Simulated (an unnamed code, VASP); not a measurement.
## BN in VASP and in the unnamed code

```xyz
4
Lattice="2.6511 0.0000 0.0000 -1.3255 2.2959 0.0000 0.0000 0.0000 6.1341" Properties=species:S:1:pos:R:3 pbc="T T T"
B     0.0000    1.5306    1.5335
B     1.3255    0.7653    4.6006
N     0.0000    1.5306    4.6006
N     1.3255    0.7653    1.5335
```

Alike in both runs: task single point; functional LDA; k mesh 12 × 12 × 4; occupations gaussian, width 0.05 eV; no spin polarisation.

```csv
,VASP,unnamed code
version,VASP 6.6.1,unnamed code
potentials or method,"VASP PAW LDA potentials, release 64 (B, N), cutoff 520 eV","scalar-relativistic, plane waves, PAW"
valence electrons in the cell,16,16
```

VASP gave:

- gap on the k mesh at the Fermi level (eV): 3.68
- least direct gap on the mesh (eV): 3.87

Problem. What did the unnamed code give for the same quantities?

Solution. gap on the k mesh at the Fermi level (eV): 3.69; least direct gap on the mesh (eV): 3.87.

LDA's correlation is that of Perdew and Zunger in VASP and of Perdew and Wang (1992) in the unnamed code.

Time and hardware:

- unnamed code: 1.4 s of wall time on 1 thread of an Intel Xeon 6975P-C (Granite Rapids), started by `dft run input.yaml --threads 1 --pin off --max-ram 2048MiB --backend cpu --events-out ev --progress --plain --runs-dir out`.

Each run was timed once on a shared host, so it is rough. A run may also have computed things that aren't shown. The unnamed code was a development build. These times show the scale of the cost.
